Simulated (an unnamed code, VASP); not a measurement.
## Ge: VASP beside the unnamed code

```
Ge
1.0
     4.02269    0.00000    0.00000
    -2.01134    3.48375    0.00000
     0.00000    0.00000   18.86852
Ge
4
Direct
  0.33333 0.66667 0.27476
  0.66667 0.33333 0.23849
  0.00000 0.88889 0.51507
  0.33333 0.55556 0.47880
```

Alike in both runs: task single point; functional PBE; dispersion D3(BJ); k mesh 9 × 9 × 1; occupations gaussian, width 0.1 eV; no spin polarisation.

|  | VASP | unnamed code |
| --- | --- | --- |
| version | VASP 6.6.1 | unnamed code |
| potentials or method | VASP PAW PBE potentials, release 64 (Ge_d) | scalar-relativistic, plane waves, PAW |
| plane-wave cutoff (eV) | 520 | 420 |
| valence electrons in the cell | 56 | 56 |

```csv
,VASP,unnamed code,unnamed code less VASP
gap on the k mesh at the Fermi level (eV),0.09,0.09,0.000
least direct gap on the mesh (eV),0.09,0.09,0.000
rms of the force components (eV/Å),0.107,0.108,+0.0003
```

Atom by atom the forces differ by 0.001 eV/Å (rms over components).

Cost of the runs:

- unnamed code: 30 s of wall time on 1 thread of an Arm Neoverse V1, started by `dft run input.yaml --threads 1 --pin off --max-ram 3072MiB --backend cpu --events-out ev --progress --plain --runs-dir out`.

Each time is that of a single run on a shared host, so it is rough. A time includes anything else that the run computed. The unnamed code was a development build.
